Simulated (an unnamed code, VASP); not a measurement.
# One calculation of ZrH3, two programs

File INCAR:

```
SYSTEM = ZrH3
PREC = Accurate ; ENCUT = 500
EDIFF = 1E-6 ; ISMEAR = -1
SIGMA = 0.1 ; LREAL = .False.
LASPH = .True. ; NELM = 120
ALGO = Normal ; ISIF = 2
LWAVE = .False. ; LCHARG = .False.
GGA = PS ; NBANDS = 16
GGA_COMPAT = .False.
```

KPOINTS

```
Automatic mesh
0
Gamma
  4 4 4
  0 0 0
```

Contents of POSCAR:

```
ZrH3
1.0
    3.1260380000      0.0000000000      0.0000000000
    0.0000000000      3.1260380000      0.0000000000
    0.0000000000      0.0000000000      3.1260380000
Zr H
1 3
Direct
    0.0000357160      0.0002704760     -0.0001554647
   -0.0018648376      0.4719263567      0.4988770779
    0.4959916090     -0.0125311478      0.5074924822
    0.5026409282      0.5161267290      0.0076999843
```

Input for the unnamed code:

```yaml
crystal:
  lattice:
    - [3.126038, 0.0, 0.0]
    - [0.0, 3.126038, 0.0]
    - [0.0, 0.0, 3.126038]
  atoms:
    - { symbol: Zr, position: [3.5716049713117955e-05, 0.0002704760117598589, -0.00015546470543606304] }
    - { symbol: H, position: [-0.0018648375839282233, 0.4719263566744579, 0.49887707788070884] }
    - { symbol: H, position: [0.4959916089646364, -0.012531147793082117, 0.5074924821641484] }
    - { symbol: H, position: [0.5026409281948204, 0.5161267289725344, 0.007699984253446196] }
basis:
  ecutwfc: 530.0
kpoints:
  mp_grid:
    grid: [4, 4, 4]
hamiltonian:
  xc: pbesol
  pseudopotentials:
    kind: paw
scf:
  max_iter: 60
  convergence:
    dr2_threshold: 1.0e-05
  mixing:
    algorithm: msr1
    beta: 0.1
  occupations:
    method: fermi_dirac
output:
  forces: true
```

Alike in both runs: task single point; functional PBEsol; k mesh 4 × 4 × 4; no spin polarisation.

|  | VASP | unnamed code |
| --- | --- | --- |
| version | VASP 6.6.1 | unnamed code |
| potentials or method | VASP PAW PBE potentials, release 64 (Zr_sv, H), cutoff 500 eV | plane waves, PAW |
| occupations | fermi-dirac, width 0.1 eV | fermi-dirac |
| valence electrons in the cell | 15 | 15 |

```csv
,VASP,unnamed code,unnamed code less VASP
rms of the force components (eV/Å),0.071,0.070,-0.0007
```

VASP's potentials were made for PBE, not for PBEsol. Atom by atom the forces differ by 0.001 eV/Å (rms over components). The unnamed code's warnings: force scf threshold loose.

The k mesh is coarse, so the values compare programs but aren't converged.
